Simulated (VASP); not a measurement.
# WC (P-6m2) in VASP: settings compared

The runs below take WC through single point, relaxation of shape and atoms at fixed volume, with revPBE+D3(BJ), LDA, revPBE+D4.

All numbers are computed with VASP 6.6.1; they aren't measurements. Logs are shortened: lines on timing, memory, paths and dates and some standing lists are left out, and cuts for length are marked.

### Step 1. The cell of the first run

It takes space group P-6m2 (No. 187, hexagonal). The conventional cell has a = 2.900 Å, b = 2.900 Å, c = 2.830 Å, α = 90.00°, β = 90.00°, γ = 120.00°. Within 3.0 Å of W (site symmetry -6m2) lie 6 C at 2.19 Å and 8 W at 2.83 to 2.90 Å. Within 3.0 Å of C (site symmetry -6m2) lie 6 W at 2.19 Å and 8 C at 2.83 to 2.90 Å.

### Step 2. Single point, revPBE+D3(BJ)

Input file INCAR:

```
SYSTEM = WC
ALGO     = Normal         ! electronic algorithm
EDIFF    = 1E-6           ! SCF threshold, eV
ENCUT    = 600            ! plane-wave cutoff, eV
GGA      = RE             ! functional
GGA_COMPAT= .False.      
ISIF     = 2              ! what is computed and relaxed
ISMEAR   = 0              ! smearing method
IVDW     = 12             ! dispersion correction
LASPH    = .True.         ! aspherical terms in the spheres
LCHARG   = .False.        ! write CHGCAR
LREAL    = .False.        ! projectors in reciprocal space
LWAVE    = .False.        ! write WAVECAR
NBANDS   = 16             ! bands
NELM     = 120            ! most SCF steps
PREC     = Accurate       ! precision mode
SIGMA    = 0.05           ! smearing width, eV
```

Input file KPOINTS:

```
k-points
0
Gamma
  10 10 8
  0 0 0
```

Input file POSCAR:

```
WC
1.0
    2.9000828081      0.0000000000      0.0000000000
   -1.4500414040      2.5115453849      0.0000000000
    0.0000000000      0.0000000000      2.8298158151
W C
1 1
Direct
    0.0000000000      0.0000000000      0.0000000000
    0.6666666667      0.3333333333      0.5000000000
```

Potentials or basis: VASP PAW PBE potentials, release 64 (W_sv, C).

Launch:

```
> cat potpaw_PBE.64/W_sv/POTCAR potpaw_PBE.64/C/POTCAR > POTCAR
> mpirun -np 1 vasp_std > vasp.out
```

OUTCAR:

```text
SYSTEM = WC
   EDIFF = 1E-6
   ENCUT = 600
   GGA = RE
   ISIF = 2
   ISMEAR = 0
   IVDW = 12
   LASPH = .True.
   LREAL = .False.
   NELM = 120
   PREC = Accurate
 IVDW          = 12

 ion  position               nearest neighbor table
   1  0.000  0.000  0.000-   2 2.19   2 2.19   2 2.19   2 2.19   2 2.19   2 2.19
   2  0.667  0.333  0.500-   1 2.19   1 2.19   1 2.19   1 2.19   1 2.19   1 2.19

  LATTYP: Found a hexagonal cell.
 ALAT       =     2.9000828081
 C/A-ratio  =     0.9757706943

  Lattice vectors:

 A1 = (   2.9000828081,   0.0000000000,   0.0000000000)
 A2 = (  -1.4500414040,   2.5115453849,   0.0000000000)
 A3 = (   0.0000000000,   0.0000000000,   2.8298158151)

Analysis of symmetry for initial positions (statically):
=====================================================================
 Subroutine PRICEL returns:
 Original cell was already a primitive cell.

 Routine SETGRP: Setting up the symmetry group for a
 hexagonal supercell.

 Subroutine GETGRP returns: Found 12 space group operations
 (whereof 12 operations were pure point group operations)
 out of a pool of 24 trial point group operations.

The static configuration has the point symmetry D_3h.

Analysis of symmetry for dynamics (positions and initial velocities):
=====================================================================
 Subroutine PRICEL returns:
 Original cell was already a primitive cell.

 Routine SETGRP: Setting up the symmetry group for a
 hexagonal supercell.

 Subroutine GETGRP returns: Found 12 space group operations
 (whereof 12 operations were pure point group operations)
 out of a pool of 24 trial point group operations.

The dynamic configuration has the point symmetry D_3h.

 Subroutine INISYM returns: Found 12 space group operations
 (whereof 12 operations are pure point group operations),
 and found     1 'primitive' translations

----------------------------------------------------------------------------------------

                                     Primitive cell

  volume of cell :      20.6115

  direct lattice vectors                    reciprocal lattice vectors
     2.900082808  0.000000000  0.000000000     0.344817740  0.199080615  0.000000000
    -1.450041404  2.511545385  0.000000000     0.000000000  0.398161230  0.000000000
     0.000000000  0.000000000  2.829815815     0.000000000  0.000000000  0.353379889

  length of vectors
     2.900082808  2.900082808  2.829815815     0.398161230  0.398161230  0.353379889

  position of ions in fractional coordinates (direct lattice)
     0.000000000  0.000000000  0.000000000
     0.666666667  0.333333333  0.500000000

  ion indices of the primitive-cell ions
   primitive index   ion index
                 1           1
                 2           2

----------------------------------------------------------------------------------------

 KPOINTS: k-points

Automatic generation of k-mesh.
 Grid dimensions read from file:
 generate k-points for:   10   10    8

 Generating k-lattice:

  Cartesian coordinates                     Fractional coordinates (reciprocal lattice)
     0.034481774  0.019908062  0.000000000     0.100000000  0.000000000  0.000000000
     0.000000000  0.039816123  0.000000000     0.000000000  0.100000000  0.000000000
     0.000000000  0.000000000  0.044172486     0.000000000  0.000000000  0.125000000

  Length of vectors
     0.039816123  0.039816123  0.044172486

  Shift w.r.t. Gamma in fractional coordinates (k-lattice)
     0.000000000  0.000000000  0.000000000

 Subroutine IBZKPT returns following result:
 ===========================================

 Found     70 irreducible k-points:

 Following reciprocal coordinates:
            Coordinates               Weight
  0.000000  0.000000  0.000000      1.000000
  0.100000  0.000000  0.000000      6.000000
  0.200000  0.000000  0.000000      6.000000
  0.300000 -0.000000  0.000000      6.000000
  0.400000 -0.000000  0.000000      6.000000
  0.500000  0.000000  0.000000      3.000000
[... 16 lines left out ...]
  0.300000  0.100000  0.125000     24.000000
  0.400000  0.100000  0.125000     24.000000
 [... further k-points ...]
   k-points           NKPTS =     70   k-points in BZ     NKDIM =     70   number of bands    NBANDS=     16
   number of dos      NEDOS =    301   number of ions     NIONS =      2
   total plane-waves  NPLWV =  13824
   dimension x,y,z NGX =    24 NGY =   24 NGZ =   24
   dimension x,y,z NGXF=    48 NGYF=   48 NGZF=   48
   ions per type =               1   1
   NGX,Y,Z   is equivalent  to a cutoff of  13.76, 13.76, 14.10 a.u.
   NGXF,Y,Z  is equivalent  to a cutoff of  27.52, 27.52, 28.20 a.u.
 SYSTEM =  WC
   PREC   = accura    normal or accurate (medium, high low for compatibility)
   ISTART =      0    job   : 0-new  1-cont  2-samecut
   ICHARG =      2    charge: 1-file 2-atom 10-const
   ISPIN  =      1    spin polarized calculation?
   LNONCOLLINEAR =      F non collinear calculations
   LSORBIT =      F    spin-orbit coupling
   LASPH  =      T    aspherical Exc in radial PAW
   ENCUT  =  600.0 eV  44.10 Ry    6.64 a.u.   5.79  5.79  5.65*2*pi/ulx,y,z
   NELM   =    120;   NELMIN=  2; NELMDL= -5     # of ELM steps
   EDIFF  = 0.1E-05   stopping-criterion for ELM
   LREAL  =      F    real-space projection
   EDIFFG = 0.1E-04   stopping-criterion for IOM
   NSW    =      0    number of steps for IOM
   IBRION =     -1    ionic relax: 0-MD 1-quasi-New 2-CG
   NFREE  =      0    steps in history (QN), initial steepest desc. (CG)
   ISIF   =      2    stress and relaxation
   ISYM   =      2    0-nonsym 1-usesym 2-fastsym
   POTIM  = 0.5000    time-step for ionic-motion
   TEBEG  =    0.0;   TEEND  =   0.0 temperature during run
   PSTRESS=    0.0 pullay stress
   NELECT =      18.0000    total number of electrons
   NUPDOWN=      -1.0000    fix difference up-down
   EMIN   =  10.00;   EMAX   =-10.00  energy-range for DOS
   EFERMI =   0.00;   METHOD = LEGACY
   ISMEAR =     0;   SIGMA  =   0.05  broadening in eV -4-tet -1-fermi 0-gaus
   EFERMI_NEDOS =   21; number of points for ismear=-14 and -15
   IALGO  =     38    algorithm
   IMIX   =      4    mixing-type and parameters
     AMIX     =   0.40;   BMIX     =  1.00
     AMIX_MAG =   1.60;   BMIX_MAG =  1.00
  volume/ion in A,a.u.               =      10.31        69.55
  Fermi-wavevector in a.u.,A,eV,Ry     =   1.564813  2.957068 33.315769  2.448640
  Thomas-Fermi vector in A             =   2.667381
   LORBIT       =      0    0 simple, 1 ext, 2 COOP (PROOUT), +10 PAW based schemes
   GGA     = RE    functional components
   LHFCALC =     F    Hartree Fock is set to
   AEXX    =    0.0000 exact exchange contribution
   IVDW    =    12    specifies the selected vdW correction
   LEPSILON=     F    determine dielectric tensor
   LRPA    =     F    only Hartree local field effects (RPA)
 non-spin polarized calculation
 Gauss-broadening in eV      SIGMA  =   0.05
  energy-cutoff  :      600.00
  volume of cell :       20.61
 maximum number of plane-waves:       701
 NGX is ok and might be reduce to    24

 number of electron      18.0000001 magnetization

 Free energy of the ion-electron system (eV)
  ---------------------------------------------------
  ext. energy  EPLUGINS =         0.00000000
  ---------------------------------------------------
  free energy    TOTEN  =       -21.57581010 eV

  energy without entropy =      -21.57540061  energy(sigma->0) =      -21.57560536

 E-fermi :  11.2502     XC(G=0): -13.8042

 val. band max:       11.1049957451   @ k =   0.1000   0.0000   0.3750
 cond. band min:      11.2508222897   @ k =   0.5000   0.0000   0.3750
 fundamental gap:      0.1458265446
 Fermi energy:        11.2502101269

 k-point     1 :       0.0000    0.0000    0.0000
  band No.  band energies     occupation
      1     -62.7610      2.00000
      2     -26.7430      2.00000
      3     -26.6324      2.00000
      4     -26.6324      2.00000
      5      -3.3001      2.00000
      6       6.8923      2.00000
[... 8 lines left out ...]
     15      25.6457      0.00000
     16      28.0202      0.00000

 k-point     2 :       0.1000    0.0000    0.0000
  band No.  band energies     occupation
      1     -62.7552      2.00000
      2     -26.7322      2.00000
      3     -26.7162      2.00000
      4     -26.6514      2.00000
      5      -3.0379      2.00000
      6       6.9239      2.00000
[... 8 lines left out ...]
     15      25.1951      0.00000
     16      28.5726      0.00000

 k-point     3 :       0.2000    0.0000    0.0000
  band No.  band energies     occupation
      1     -62.7402      2.00000
      2     -26.9306      2.00000
      3     -26.7039      2.00000
      4     -26.7006      2.00000
      5      -2.3174      2.00000
      6       6.1921      2.00000
[... 8 lines left out ...]
     15      25.0076      0.00000
     16      29.7346      0.00000

 k-point     4 :       0.3000   -0.0000    0.0000
  band No.  band energies     occupation
      1     -62.7217      2.00000
      2     -27.1869      2.00000
      3     -26.7607      2.00000
      4     -26.6686      2.00000
      5      -1.3248      2.00000
      6       5.2010      2.00000
[... 8 lines left out ...]
     15      25.9515      0.00000
     16      28.6444      0.00000

 k-point     5 :       0.4000   -0.0000    0.0000
  band No.  band energies     occupation
      1     -62.7067      2.00000
      2     -27.3877      2.00000
      3     -26.8089      2.00000
      4     -26.6400      2.00000
      5      -0.3716      2.00000
      6       4.4565      2.00000
[... 8 lines left out ...]
     15      25.3225      0.00000
     16      28.4976      0.00000

 k-point     6 :       0.5000    0.0000    0.0000
  band No.  band energies     occupation
      1     -62.7009      2.00000
      2     -27.4629      2.00000
      3     -26.8272      2.00000
      4     -26.6290      2.00000
      5       0.0585      2.00000
      6       4.1622      2.00000
[... 8 lines left out ...]
     15      24.1708      0.00000
     16      29.4669      0.00000
[... 267 lines left out ...]
 k-point    21 :       0.1000    0.1000    0.1250
  band No.  band energies     occupation
      1     -62.7388      2.00000
      2     -26.8522      2.00000
      3     -26.8213      2.00000
      4     -26.6810      2.00000
      5      -2.2104      2.00000
      6       6.6693      2.00000
[... 8 lines left out ...]
     15      24.7470      0.00000
     16      28.9330      0.00000

 k-point    22 :       0.2000    0.1000    0.1250
  band No.  band energies     occupation
      1     -62.7221      2.00000
      2     -27.0660      2.00000
      3     -26.7914      2.00000
      4     -26.7499      2.00000
      5      -1.4104      2.00000
      6       5.7785      2.00000
[... 8 lines left out ...]
     15      24.8172      0.00000
     16      29.0457      0.00000

 k-point    23 :       0.3000    0.1000    0.1250
  band No.  band energies     occupation
      1     -62.7053      2.00000
      2     -27.2769      2.00000
      3     -26.8189      2.00000
      4     -26.7569      2.00000
      5      -0.5022      2.00000
      6       4.8808      2.00000
[... 8 lines left out ...]
     15      25.4562      0.00000
     16      27.9644      0.00000

 k-point    24 :       0.4000    0.1000    0.1250
  band No.  band energies     occupation
      1     -62.6950      2.00000
      2     -27.4043      2.00000
      3     -26.8611      2.00000
      4     -26.7354      2.00000
      5       0.1621      2.00000
      6       4.2967      2.00000
[... 8 lines left out ...]
     15      24.7105      0.00000
     16      28.7459      0.00000

 [... further k-points ...]

------------------------ aborting loop because EDIFF is reached ----------------------------------------

 Edisp (eV)   -1.73811

 E8    (eV) :    -1.2345

  FORCE on cell =-STRESS in cart. coord.  units (eV):
  Direction    XX          YY          ZZ          XY          YZ          ZX
  --------------------------------------------------------------------------------------
  -------------------------------------------------------------------------------------
  Total      -0.19488    -0.19488    -0.15800    -0.00000    -0.00000    -0.00000
  in kB     -15.14837   -15.14837   -12.28134    -0.00000    -0.00000    -0.00000
  external pressure =      -14.19 kB  Pullay stress =        0.00 kB

 VOLUME and BASIS-vectors are now :
 -----------------------------------------------------------------------------
  energy-cutoff  :      600.00
  volume of cell :       20.61
      direct lattice vectors                 reciprocal lattice vectors
     2.900082808  0.000000000  0.000000000     0.344817740  0.199080615  0.000000000
    -1.450041404  2.511545385  0.000000000     0.000000000  0.398161230  0.000000000
     0.000000000  0.000000000  2.829815815     0.000000000  0.000000000  0.353379889

 POSITION                                       TOTAL-FORCE (eV/Angst)
 -----------------------------------------------------------------------------------
      0.00000      0.00000      0.00000        -0.000000      0.000000      0.000000
      1.45004      0.83718      1.41491         0.000000      0.000000      0.000000
 -----------------------------------------------------------------------------------
    total drift:                                0.000000     -0.000000      0.000000

  FREE ENERGIE OF THE ION-ELECTRON SYSTEM (eV)
  ---------------------------------------------------
  free  energy   TOTEN  =       -23.3139178860 eV

  energy  without entropy=      -23.3135083901  energy(sigma->0) =      -23.31371314
```

Run time: 24 s. Hardware: 1 thread of Intel Xeon (Emerald Rapids), shared host; peak memory 0.17 GiB.

Results:

- Free energy: -23.3139 eV
- Pressure: -1.4 GPa
- Band gap on the k mesh: zero (bands 9 and 10 overlap by 1.23 eV)
- Dispersion energy per atom: -0.869 eV

Caveat: the PAW data sets were made with another functional, which shifts forces and pressure a little; spin-orbit coupling is left out, which moves the levels of the heavy elements.

### Step 3. Relaxation of shape and atoms at fixed volume, LDA (9.93 Å³/atom)

This run uses another cell than the first one, of 9.93 Å³/atom.

Input file INCAR:

```
SYSTEM = WC
PREC = Accurate
ENCUT = 600
EDIFF = 1E-7
ISMEAR = 0
SIGMA = 0.05
LREAL = .FALSE.
LASPH = .TRUE.
NELM = 120
ALGO = Normal
ISIF = 4
LWAVE = .FALSE.
LCHARG = .FALSE.
GGA = CA
IBRION = 2
NSW = 60
EDIFFG = -0.01
GGA_COMPAT = .FALSE.
NELMIN = 4
```

Input file KPOINTS:

```
Automatic mesh
0
G
  10 10 8
  0 0 0
```

Input file POSCAR:

```
WC
1.0
    2.8659169724      0.0000000000      0.0000000000
   -1.4329584862      2.4819569033      0.0000000000
    0.0000000000      0.0000000000      2.7907697705
W C
1 1
Direct
    0.0000000000      0.0000000000      0.0000000000
    0.6666666667      0.3333333333      0.5000000000
```

Potentials or basis: VASP PAW LDA potentials, release 64 (W_sv, C).

Launch:

```
> cat potpaw_LDA.64/W_sv/POTCAR potpaw_LDA.64/C/POTCAR > POTCAR
> mpirun -np 1 vasp_std > vasp.out
```

Run time: 30 s. Hardware: 1 thread of Intel Xeon 8481C, shared host; peak memory 0.15 GiB.

Results (log left out):

| Property | Result |
| --- | --- |
| Free energy | -24.6868 eV |
| Energy gained by relaxing | 0.1 meV/atom |
| Ionic steps | 3 |
| Pressure after relaxing | 11.7 GPa |
| Band gap on the k mesh | zero (bands 9 and 10 overlap by 1.29 eV) |

The path:
```csv
step,energy change (eV),largest force (eV/Å),pressure (GPa),volume (Å³)
1,0.0000,0.0000,11.84,19.85
2,0.0002,0.0000,11.58,19.85
3,-0.0002,0.0000,11.73,19.85
```

Final structure:
```
CELL_PARAMETERS angstrom
2.86371 0.00000 0.00000
-1.43185 2.48004 0.00000
0.00000 0.00000 2.79508
ATOMIC_POSITIONS crystal
W 0.00000 0.00000 0.00000
C 0.66667 0.33333 0.50000
```

Levels at points of the mesh, in eV from the Fermi level:
| k point | band 6 | band 7 | band 8 | band 9 | band 10 | band 11 | band 12 | band 13 |
| --- | --- | --- | --- | --- | --- | --- | --- | --- |
| (0.00, 0.00, 0.00) | -4.63 | -3.57 | -3.57 | 0.08 | 3.34 | 3.34 | 5.81 | 5.81 |
| (0.50, 0.00, 0.00) | -7.21 | -3.87 | -3.83 | -0.50 | 2.39 | 4.73 | 5.13 | 7.04 |
| (0.00, 0.00, 0.50) | -8.93 | -2.19 | -2.19 | -0.72 | -0.72 | 3.79 | 4.56 | 4.56 |
| (0.50, 0.00, 0.50) | -6.76 | -4.61 | -4.25 | 0.40 | 4.65 | 5.59 | 7.05 | 9.56 |

Caveat: spin-orbit coupling is left out, which moves the levels of the heavy elements.

### Step 4. Relaxation of shape and atoms at fixed volume, revPBE+D4 (10.48 Å³/atom)

This run uses another cell than the first one, of 10.48 Å³/atom.

Input file INCAR:

```
SYSTEM = WC
PREC = Accurate ; ENCUT = 600
EDIFF = 1E-7 ; ISMEAR = 0
SIGMA = 0.05 ; LREAL = .FALSE.
LASPH = .TRUE. ; NELM = 120
ALGO = Normal ; ISIF = 4
LWAVE = .FALSE. ; LCHARG = .FALSE.
GGA = RE ; IVDW = 13
IBRION = 2 ; NSW = 60
EDIFFG = -0.01 ; GGA_COMPAT = .FALSE.
NELMIN = 4
```

KPOINTS is that of step 3.

Input file POSCAR:

```
WC
1.0
    2.9164530399      0.0000000000      0.0000000000
   -1.4582265200      2.5257224215      0.0000000000
    0.0000000000      0.0000000000      2.8460203165
W C
1 1
Direct
    0.0000000000      0.0000000000      0.0000000000
    0.6666666667      0.3333333333      0.5000000000
```

Potentials or basis: VASP PAW PBE potentials, release 64 (W_sv, C).

Launch:

```
> cat potpaw_PBE.64/W_sv/POTCAR potpaw_PBE.64/C/POTCAR > POTCAR
> mpirun -np 1 vasp_std > vasp.out
```

It took 67 s on 1 thread of Intel Xeon 8481C, shared host; peak memory 0.16 GiB.

The run converged. Its results:

- Free energy: -23.2032 eV
- Energy gained by relaxing: 0.0 meV/atom
- Ionic steps: 3
- Pressure after relaxing: -6.7 GPa
- Band gap on the k mesh: zero (bands 9 and 10 overlap by 1.19 eV)
- Dispersion energy per atom: -0.803 eV

Final structure:
```cif
data_structure
_symmetry_space_group_name_H-M 'P 1'
_symmetry_Int_Tables_number 1
_cell_length_a 2.9174
_cell_length_b 2.9174
_cell_length_c 2.8442
_cell_angle_alpha 90.000
_cell_angle_beta 90.000
_cell_angle_gamma 120.000
_cell_volume 20.96
loop_
_atom_site_label
_atom_site_type_symbol
_atom_site_fract_x
_atom_site_fract_y
_atom_site_fract_z
_atom_site_occupancy
W1 W 0.00000 0.00000 0.00000 1
C1 C 0.66667 0.33333 0.50000 1
```

Levels at points of the mesh, in eV from the Fermi level:
```csv
k point,band 7,band 8,band 9,band 10,band 11,band 12
"(0.00, 0.00, 0.00)",-3.29,-3.29,0.10,3.20,3.20,5.59
"(0.50, 0.00, 0.00)",-3.56,-3.52,-0.48,2.33,4.48,4.82
"(0.00, 0.00, 0.50)",-2.00,-2.00,-0.56,-0.56,3.65,4.50
"(0.50, 0.00, 0.50)",-4.27,-4.18,0.27,4.37,5.24,6.54
```

Caveat: the PAW data sets were made with another functional, which shifts forces and pressure a little; spin-orbit coupling is left out, which moves the levels of the heavy elements.

### Step 5. Summary

| task | level | potentials or basis | cell | gap on the mesh (eV) | pressure (GPa) |
| --- | --- | --- | --- | --- | --- |
| single point | revPBE+D3(BJ) | VASP PAW PBE potentials, release 64 (W_sv, C) | a = 2.900, b = 2.900, c = 2.830 Å, angles 90.0, 90.0, 120.0°, 2 atoms | none | -1.4 |
| relaxation of shape and atoms at fixed volume | LDA | VASP PAW LDA potentials, release 64 (W_sv, C) | relaxed from a = 2.866, b = 2.866, c = 2.791 Å, angles 90.0, 90.0, 120.0°, 2 atoms | none | 11.7 |
| relaxation of shape and atoms at fixed volume | revPBE+D4 | VASP PAW PBE potentials, release 64 (W_sv, C) | relaxed from a = 2.916, b = 2.916, c = 2.846 Å, angles 90.0, 90.0, 120.0°, 2 atoms | none | -6.7 |

Alike in all rows: no spin polarisation; k mesh 10 × 10 × 8; cutoff (eV) 600; smearing gaussian 0.05 eV.

Caveats: spin-orbit coupling is left out, which moves the levels of the heavy elements; the PAW data sets were made with another functional, which shifts forces and pressure a little (at least some runs).

Total energies depend on the potentials used, so only differences within one code and one set of settings carry meaning.

The gap in the log of VASP goes by the Fermi energy; the results here count the filled bands.